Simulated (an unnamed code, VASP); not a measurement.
# Two plane-wave programs on InSe

Contents of INCAR:

```
ALGO = Normal
EDIFF = 1E-6
ENCUT = 520
GGA = PE
ISIF = 2
ISMEAR = -1
LASPH = T
LCHARG = F
LREAL = F
LWAVE = F
NBANDS = 48
NELM = 100
PREC = Accurate
SIGMA = 0.05
```

The input KPOINTS:

```
k-points
0
Gamma
  6 6 2
```

Contents of POSCAR:

```
InSe
1.0
    4.0473293151      0.0000000000      0.0000000000
   -2.0236646576      3.5050900044      0.0000000000
    0.0000000000      0.0000000000     18.7741475064
In Se
4 4
Direct
    0.3333333333      0.6666666667      0.0773904900
    0.3333333333      0.6666666667      0.9226095100
    0.0000000000      0.0000000000      0.4226063200
    0.0000000000      0.0000000000      0.5773936800
    0.3333333333      0.6666666667      0.3529842800
    0.3333333333      0.6666666667      0.6470157200
    0.6666666667      0.3333333333      0.1469999300
    0.6666666667      0.3333333333      0.8530000700
```

The input input.yaml:

```yaml
crystal:
  lattice:
    - [4.0473293151, 0.0, 0.0]
    - [-2.0236646576, 3.5050900044, 0.0]
    - [0.0, 0.0, 18.7741475064]
  atoms:
    - { symbol: In, position: [0.3333333333, 0.6666666667, 0.07739049] }
    - { symbol: In, position: [0.3333333333, 0.6666666667, 0.92260951] }
    - { symbol: In, position: [0.0, 0.0, 0.42260632] }
    - { symbol: In, position: [0.0, 0.0, 0.57739368] }
    - { symbol: Se, position: [0.3333333333, 0.6666666667, 0.35298428] }
    - { symbol: Se, position: [0.3333333333, 0.6666666667, 0.64701572] }
    - { symbol: Se, position: [0.6666666667, 0.3333333333, 0.14699993] }
    - { symbol: Se, position: [0.6666666667, 0.3333333333, 0.85300007] }
hamiltonian:
  xc: pbe
  pseudopotentials: { kind: paw }
kpoints:
  mp_grid: { grid: [6, 6, 2] }
scf:
  occupations: { method: fermi_dirac, width: 0.05 }
output:
  forces: true
  stress: true
  eigenvalues: true
  write_density: true
  write_potential: true
  elf: true
  volumetric_format: npy
```

Alike in both runs: task single point; functional PBE; k mesh 6 × 6 × 2; occupations fermi-dirac, width 0.05 eV; no spin polarisation.

|  | VASP | unnamed code |
| --- | --- | --- |
| version | VASP 6.6.1 | unnamed code |
| potentials or method | VASP PAW PBE potentials, release 64 (In_d, Se) | unnamed-code PAW |
| plane-wave cutoff (eV) | 520 | 420 |
| valence electrons in the cell | 76 | 116 |

The unnamed code gave:

* gap on the k mesh at the Fermi level (eV): 0.87
* least direct gap on the mesh (eV): 0.87
* pressure (GPa): -0.1
* traceless stress, the component that is largest in VASP (GPa): -1.32
* rms of the force components (eV/Å): 0.110

Which values does VASP return?

gap on the k mesh at the Fermi level (eV): 0.86; least direct gap on the mesh (eV): 0.86; pressure (GPa): -0.1; traceless stress, the component that is largest in VASP (GPa): -1.32; rms of the force components (eV/Å): 0.112.

Atom by atom the forces differ by 0.007 eV/Å (rms over components). The functional is the same, so the differences come from potentials, cutoffs and numerics. VASP's potentials hold 76 valence electrons a cell and the unnamed code's 116, so a difference there can come from the potentials and not from the codes.

How long it took:

- unnamed code: 7.8 s of wall time on 4 threads of an Arm Neoverse V1, started by `dft run input.yaml --threads 4 --pin off --max-ram 11264MiB --backend cpu --events-out ev --progress --plain --runs-dir out`.

Each run was timed once on a host shared with other jobs, which can slow it. A time includes anything else that the run computed. The unnamed code was a development build.
